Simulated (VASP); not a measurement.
# Cs2AgBiBr6 (Fm-3m) in VASP: relaxation of the atoms with PBE

Aim: the relaxation of the atoms of Cs2AgBiBr6 with PBE.

All numbers are computed with VASP 6.6.1; they aren't measurements. Logs are shortened: lines on timing, memory, paths and dates and some standing lists are left out, and cuts for length are marked.

## 1. The cell of the first run

The structure is cubic, space group Fm-3m (No. 225). Conventional cell: a = 11.232 Å, b = 11.232 Å, c = 11.232 Å, α = 90.00°, β = 90.00°, γ = 90.00°. Within 5.2 Å of Cs (site symmetry -43m) lie 12 Br at 3.97 Å and 4 Ag at 4.86 Å and 4 Bi at 4.86 Å. Within 3.7 Å of Ag (site symmetry m-3m) lie 6 Br at 2.80 Å. Within 3.7 Å of Bi (site symmetry m-3m) lie 6 Br at 2.81 Å. Br (site symmetry 4mm) has 1 Ag at 2.80 Å and 1 Bi at 2.81 Å within 3.7 Å.

## 2. Relaxation of the atoms, PBE

INCAR reads:

```
  PREC = Accurate
  ENCUT = 520
  EDIFF = 1E-7
  ISMEAR = -1
  SIGMA = 0.02
  LREAL = False
  LASPH = True
  NELM = 60
  ALGO = Normal
  ISIF = 2
  LWAVE = False
  LCHARG = False
  GGA = PE
  IBRION = 2
  NSW = 80
  EDIFFG = -0.02
  KPAR = 2
```

KPOINTS reads:

```
Automatic mesh
0
Gamma
  5 5 5
```

POSCAR reads:

```
Cs2AgBiBr6
1.0
    0.0000000000      5.6161000000      5.6161000000
    5.6161000000      0.0000000000      5.6161000000
    5.6161000000      5.6161000000      0.0000000000
Cs Ag Bi Br
2 1 1 6
Direct
    0.2500000000      0.2500000000      0.2500000000
    0.7500000000      0.7500000000      0.7500000000
    0.5000000000      0.5000000000      0.5000000000
    0.0000000000      0.0000000000      0.0000000000
    0.2505500000      0.7494500000      0.2505500000
    0.2505500000      0.7494500000      0.7494500000
    0.7494500000      0.2505500000      0.7494500000
    0.7494500000      0.2505500000      0.2505500000
    0.2505500000      0.2505500000      0.7494500000
    0.7494500000      0.7494500000      0.2505500000
```

Potentials or basis: VASP PAW PBE potentials, release 64 (Cs_sv, Ag, Bi_d, Br).

Command:

```
$ cat potpaw_PBE.64/Cs_sv/POTCAR potpaw_PBE.64/Ag/POTCAR potpaw_PBE.64/Bi_d/POTCAR potpaw_PBE.64/Br/POTCAR > POTCAR
$ mpirun -np 2 vasp_std > vasp.out
```

OUTCAR:

```text
PREC = Accurate
   ENCUT = 520
   EDIFF = 1E-7
   ISMEAR = -1
   LREAL = False
   LASPH = True
   NELM = 60
   ISIF = 2
   GGA = PE
   IBRION = 2
   NSW = 80
   EDIFFG = -0.02

 ion  position               nearest neighbor table
   1  0.250  0.250  0.250-
   2  0.750  0.750  0.750-
   3  0.500  0.500  0.500-   5 2.80   6 2.80   7 2.80   8 2.80   9 2.80  10 2.80
   4  0.000  0.000  0.000-   5 2.81   6 2.81   7 2.81   8 2.81   9 2.81  10 2.81
   5  0.251  0.749  0.251-   3 2.80   4 2.81
   6  0.251  0.749  0.749-   3 2.80   4 2.81
   7  0.749  0.251  0.749-   3 2.80   4 2.81
   8  0.749  0.251  0.251-   3 2.80   4 2.81
   9  0.251  0.251  0.749-   3 2.80   4 2.81
  10  0.749  0.749  0.251-   3 2.80   4 2.81

  LATTYP: Found a face centered cubic cell.
 ALAT       =    11.2322000000

  Lattice vectors:

 A1 = (   0.0000000000,   5.6161000000,   5.6161000000)
 A2 = (   5.6161000000,   0.0000000000,   5.6161000000)
 A3 = (   5.6161000000,   5.6161000000,   0.0000000000)

Analysis of symmetry for initial positions (statically):
=====================================================================
 Subroutine PRICEL returns:
 Original cell was already a primitive cell.

 Routine SETGRP: Setting up the symmetry group for a
 face centered cubic supercell.

 Subroutine GETGRP returns: Found 48 space group operations
 (whereof 48 operations were pure point group operations)
 out of a pool of 48 trial point group operations.

The static configuration has the point symmetry O_h .

Analysis of symmetry for dynamics (positions and initial velocities):
=====================================================================
 Subroutine PRICEL returns:
 Original cell was already a primitive cell.

 Routine SETGRP: Setting up the symmetry group for a
 face centered cubic supercell.

 Subroutine GETGRP returns: Found 48 space group operations
 (whereof 48 operations were pure point group operations)
 out of a pool of 48 trial point group operations.

The dynamic configuration has the point symmetry O_h .

 Subroutine INISYM returns: Found 48 space group operations
 (whereof 48 operations are pure point group operations),
 and found     1 'primitive' translations

----------------------------------------------------------------------------------------

                                     Primitive cell

  volume of cell :     354.2701

  direct lattice vectors                    reciprocal lattice vectors
     0.000000000  5.616100000  5.616100000    -0.089029754  0.089029754  0.089029754
     5.616100000  0.000000000  5.616100000     0.089029754 -0.089029754  0.089029754
     5.616100000  5.616100000  0.000000000     0.089029754  0.089029754 -0.089029754

  length of vectors
     7.942364788  7.942364788  7.942364788     0.154204057  0.154204057  0.154204057

  position of ions in fractional coordinates (direct lattice)
     0.250000000  0.250000000  0.250000000
     0.750000000  0.750000000  0.750000000
     0.500000000  0.500000000  0.500000000
     0.000000000  0.000000000  0.000000000
     0.250550000  0.749450000  0.250550000
     0.250550000  0.749450000  0.749450000
     0.749450000  0.250550000  0.749450000
     0.749450000  0.250550000  0.250550000
     0.250550000  0.250550000  0.749450000
     0.749450000  0.749450000  0.250550000

  ion indices of the primitive-cell ions
   primitive index   ion index
                 1           1
                 2           2
                 3           3
                 4           4
                 5           5
                 6           6
                 7           7
                 8           8
                 9           9
                10          10

----------------------------------------------------------------------------------------

 KPOINTS: Automatic mesh

Automatic generation of k-mesh.
 Grid dimensions read from file:
 generate k-points for:    5    5    5

 Generating k-lattice:

  Cartesian coordinates                     Fractional coordinates (reciprocal lattice)
    -0.017805951  0.017805951  0.017805951     0.200000000  0.000000000  0.000000000
     0.017805951 -0.017805951  0.017805951     0.000000000  0.200000000  0.000000000
     0.017805951  0.017805951 -0.017805951     0.000000000  0.000000000  0.200000000

  Length of vectors
     0.030840811  0.030840811  0.030840811

  Shift w.r.t. Gamma in fractional coordinates (k-lattice)
     0.000000000  0.000000000  0.000000000

 Subroutine IBZKPT returns following result:
 ===========================================

 Found     10 irreducible k-points:

 Following reciprocal coordinates:
            Coordinates               Weight
  0.000000  0.000000  0.000000      1.000000
  0.200000  0.000000  0.000000      8.000000
  0.400000  0.000000  0.000000      8.000000
  0.200000  0.200000  0.000000      6.000000
  0.400000  0.200000  0.000000     24.000000
 -0.400000  0.200000  0.000000     24.000000
 -0.200000  0.200000  0.000000     12.000000
  0.400000  0.400000  0.000000      6.000000
 -0.400000  0.400000  0.000000     12.000000
 -0.400000  0.400000  0.200000     24.000000
   k-points           NKPTS =     10   k-points in BZ     NKDIM =     10   number of bands    NBANDS=     51
   number of dos      NEDOS =    301   number of ions     NIONS =     10
   total plane-waves  NPLWV = 216000
   dimension x,y,z NGX =    60 NGY =   60 NGZ =   60
   dimension x,y,z NGXF=   120 NGYF=  120 NGZF=  120
   ions per type =               2   1   1   6
   NGX,Y,Z   is equivalent  to a cutoff of  12.56, 12.56, 12.56 a.u.
   NGXF,Y,Z  is equivalent  to a cutoff of  25.12, 25.12, 25.12 a.u.
 SYSTEM =  unknown system
   PREC   = accura    normal or accurate (medium, high low for compatibility)
   ISTART =      0    job   : 0-new  1-cont  2-samecut
   ICHARG =      2    charge: 1-file 2-atom 10-const
   ISPIN  =      1    spin polarized calculation?
   LNONCOLLINEAR =      F non collinear calculations
   LSORBIT =      F    spin-orbit coupling
   LASPH  =      T    aspherical Exc in radial PAW
   ENCUT  =  520.0 eV  38.22 Ry    6.18 a.u.  14.77 14.77 14.77*2*pi/ulx,y,z
   NELM   =     60;   NELMIN=  2; NELMDL= -5     # of ELM steps
   EDIFF  = 0.1E-06   stopping-criterion for ELM
   LREAL  =      F    real-space projection
   EDIFFG = -.2E-01   stopping-criterion for IOM
   NSW    =     80    number of steps for IOM
   IBRION =      2    ionic relax: 0-MD 1-quasi-New 2-CG
   NFREE  =      1    steps in history (QN), initial steepest desc. (CG)
   ISIF   =      2    stress and relaxation
   ISYM   =      2    0-nonsym 1-usesym 2-fastsym
   POTIM  = 0.5000    time-step for ionic-motion
   TEBEG  =    0.0;   TEEND  =   0.0 temperature during run
   PSTRESS=    0.0 pullay stress
   NELECT =      86.0000    total number of electrons
   NUPDOWN=      -1.0000    fix difference up-down
   EMIN   =  10.00;   EMAX   =-10.00  energy-range for DOS
   EFERMI =   0.00;   METHOD = LEGACY
   ISMEAR =    -1;   SIGMA  =   0.02  broadening in eV -4-tet -1-fermi 0-gaus
   EFERMI_NEDOS =   21; number of points for ismear=-14 and -15
   IALGO  =     38    algorithm
   IMIX   =      4    mixing-type and parameters
     AMIX     =   0.40;   BMIX     =  1.00
     AMIX_MAG =   1.60;   BMIX_MAG =  1.00
  volume/ion in A,a.u.               =      35.43       239.07
  Fermi-wavevector in a.u.,A,eV,Ry     =   1.021244  1.929871 14.190049  1.042939
  Thomas-Fermi vector in A             =   2.154858
   LORBIT       =      0    0 simple, 1 ext, 2 COOP (PROOUT), +10 PAW based schemes
   GGA     = PE    functional components
   LHFCALC =     F    Hartree Fock is set to
   AEXX    =    0.0000 exact exchange contribution
   IVDW    =     0    specifies the selected vdW correction
   LEPSILON=     F    determine dielectric tensor
   LRPA    =     F    only Hartree local field effects (RPA)
 conjugate gradient relaxation of ions
 non-spin polarized calculation
  energy-cutoff  :      520.00
  volume of cell :      354.27
 maximum number of plane-waves:      9577
   NGX = 29   NGY = 29   NGZ = 29

--------------------------------------- Ionic step        1  -------------------------------------------

 number of electron      86.0000013 magnetization

 Free energy of the ion-electron system (eV)
  ---------------------------------------------------
  ext. energy  EPLUGINS =         0.00000000
  ---------------------------------------------------
  free energy    TOTEN  =       -29.47856731 eV

  energy without entropy =      -29.47856731  energy(sigma->0) =      -29.47856731

------------------------ aborting loop because EDIFF is reached ----------------------------------------

  FORCE on cell =-STRESS in cart. coord.  units (eV):
  Direction    XX          YY          ZZ          XY          YZ          ZX
  --------------------------------------------------------------------------------------
  -------------------------------------------------------------------------------------
  Total        4.1125664      4.1125664      4.1125664      0.0000000      0.0000000      0.0000000
  in kB       18.5989749     18.5989749     18.5989749      0.0000000      0.0000000      0.0000000
  external PRESSURE =      18.5989749 kB  Pullay stress =       0.0000000 kB
[... 73 lines left out ...]
  energy  without entropy=      -29.4979248926  energy(sigma->0) =      -29.49792489

--------------------------------------- Ionic step        3  -------------------------------------------

 number of electron      85.9999996 magnetization

 Free energy of the ion-electron system (eV)
  ---------------------------------------------------
  ext. energy  EPLUGINS =         0.00000000
  ---------------------------------------------------
  free energy    TOTEN  =       -29.50568666 eV

  energy without entropy =      -29.50568666  energy(sigma->0) =      -29.50568666

 E-fermi :   1.7937     XC(G=0):  -8.1689

 val. band max:        1.2998324884   @ k =  -0.4000   0.4000   0.0000
 cond. band min:       2.7532365946   @ k =   0.4000   0.0000   0.0000
 fundamental gap:      1.4534041062
 Fermi energy:         1.7936756387

 k-point     1 :       0.0000    0.0000    0.0000
  band No.  band energies     occupation
      1     -21.7168      2.00000
      2     -21.7168      2.00000
      3     -21.6836      2.00000
      4     -21.6836      2.00000
      5     -21.6836      2.00000
      6     -19.3562      2.00000
[... 566 lines left out ...]
  FREE ENERGIE OF THE ION-ELECTRON SYSTEM (eV)
  ---------------------------------------------------
  free  energy   TOTEN  =       -29.5056866582 eV

  energy  without entropy=      -29.5056866582  energy(sigma->0) =      -29.50568666

 reached required accuracy - stopping structural energy minimisation
```

It took 4.5 min on 2 MPI ranks of Intel Xeon Platinum 8488C (Sapphire Rapids), shared host; peak memory 0.65 GiB.

Results:

```yaml
Free_energy: -29.5057 eV
Energy_gained_by_relaxing: 2.7 meV/atom
Ionic_steps: 3
Pressure_after_relaxing: 1.6 GPa
Largest_force_after_relaxing: 0.004 eV/Å
Band_gap_on_the_k_mesh: 1.45 eV (least direct gap 2.36 eV)
```

Forces on the atoms (eV/Å):
```
Cs   0.000  0.000  0.000
Cs   0.000  0.000  0.000
Ag   0.000  0.000  0.000
Bi   0.000  0.000  0.000
Br   0.000  0.004  0.000
Br  -0.004  0.000  0.000
Br   0.000 -0.004  0.000
Br   0.004  0.000  0.000
Br   0.000  0.000  0.004
Br   0.000  0.000 -0.004
```

The path:
| step | energy change (eV) | largest force (eV/Å) | pressure (GPa) |
| --- | --- | --- | --- |
| 1 | 0.0000 | 0.2958 | 1.86 |
| 2 | -0.0194 | 0.1571 | 1.73 |
| 3 | -0.0271 | 0.0035 | 1.60 |

Final structure:
```
Cs Ag Bi Br
1.0
     0.00000    5.61610    5.61610
     5.61610    0.00000    5.61610
     5.61610    5.61610    0.00000
Cs Ag Bi Br
2 1 1 6
Direct
  0.25000 0.25000 0.25000
  0.75000 0.75000 0.75000
  0.50000 0.50000 0.50000
  0.00000 0.00000 0.00000
  0.25326 0.74674 0.25326
  0.25326 0.74674 0.74674
  0.74674 0.25326 0.74674
  0.74674 0.25326 0.25326
  0.25326 0.25326 0.74674
  0.74674 0.74674 0.25326
```

Caveat: spin-orbit coupling is left out, which moves the levels of the heavy elements; an odd mesh through Γ misses points on the zone boundary, where band edges can lie.
